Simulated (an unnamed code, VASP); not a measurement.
# One calculation of RuBrCl, two programs

```
Ru Cl Br
1.0
     3.52440    0.00000    0.00000
    -1.76220    3.05222    0.00000
     0.00000    0.00000   30.41436
Ru Cl Br
1 1 1
Direct
  0.33333 0.66667 0.29009
  0.66667 0.33333 0.34938
  0.66667 0.33333 0.24827
```

Alike in both runs: task single point; functional r2SCAN; k mesh 12 × 12 × 1; no spin polarisation.

|  | VASP | unnamed code |
| --- | --- | --- |
| version | VASP 6.6.1 | unnamed code |
| potentials or method | VASP PAW PBE potentials, release 64 (Ru_pv, Cl, Br) | plane waves, PAW |
| plane-wave cutoff (eV) | 520 | 500 |
| occupations | gaussian, width 0.01 eV | fixed |
| valence electrons in the cell | 28 | 30 |

VASP gave:

| Item | Value |
| --- | --- |
| gap on the k mesh at the Fermi level (eV) | 0.62 |
| rms of the force components (eV/Å) | 0.012 |

Task: What did the unnamed code give for the same quantities?

Result: gap on the k mesh at the Fermi level (eV): 0.63; rms of the force components (eV/Å): 0.002.

VASP's potentials were made for PBE, not for r2SCAN. Atom by atom the forces differ by 0.010 eV/Å (rms over components). VASP's potentials hold 28 valence electrons a cell and the unnamed code's 30, so a difference there can come from the potentials and not from the codes. The unnamed code's warnings: xc potential rough in thin density.

How long it took:

- unnamed code: 14 s of wall time on 4 threads of an Arm Neoverse V1, started by `dft run input.yaml --threads 4 --pin off --max-ram 5529MiB --backend cpu --events-out ev --progress --plain --runs-dir out`.

Each time is that of a single run on a shared host, so it is rough. A run may also have computed things that aren't shown. The unnamed code was a development build.
